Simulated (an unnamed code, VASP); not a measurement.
**One calculation of Be2Pt, two programs**

```
Be Pt
1.0
    -2.73768    2.73768    2.64794
     2.73768   -2.73768    2.64794
     2.73768    2.73768   -2.64794
Be Pt
4 2
Direct
  0.74990 0.24990 0.99980
  0.24990 0.25010 0.50000
  0.25010 0.75010 0.00020
  0.75010 0.74990 0.50000
  0.25000 0.25000 0.00000
  0.75000 0.75000 0.00000
```

Alike in both runs: functional PBE; k mesh 6 × 6 × 6; occupations gaussian, width 0.1 eV; no spin polarisation.

The unnamed code relaxed the structure, and its values are those at the end. VASP's run is a single point on that final structure, the one shown.

|  | VASP | unnamed code |
| --- | --- | --- |
| version | VASP 6.6.1 | unnamed code |
| potentials or method | VASP PAW PBE potentials, release 64 (Be, Pt) | scalar-relativistic, plane waves, PAW |
| plane-wave cutoff (eV) | 600 | 420 |
| valence electrons in the cell | 28 | 44 |

|  | VASP | unnamed code | unnamed code less VASP |
| --- | --- | --- | --- |
| gap on the k mesh at the Fermi level (eV) | none | none | - |
| pressure (GPa) | 0.0 | 0.1 | +0.06 |

A gap of «none» marks a metal or a gap that the smearing closes. With one functional, cell and mesh, what is left measures potentials, basis and numerics. VASP's potentials hold 28 valence electrons a cell and the unnamed code's 44, so a difference there can come from the potentials and not from the codes.

Spin-orbit coupling is off throughout.

Time and hardware:

- unnamed code: 39 s of wall time on 1 thread of an Intel Xeon Platinum 8488C (Sapphire Rapids), started by `dft run input.yaml --threads 1 --pin off --max-ram 2560MiB --backend cpu --events-out ev --progress --plain --runs-dir out`.

Each run was timed once on a shared host, so it is rough. The unnamed code's time covers its whole relaxation, of 11 steps. The unnamed code was a development build. These times show the scale of the cost.
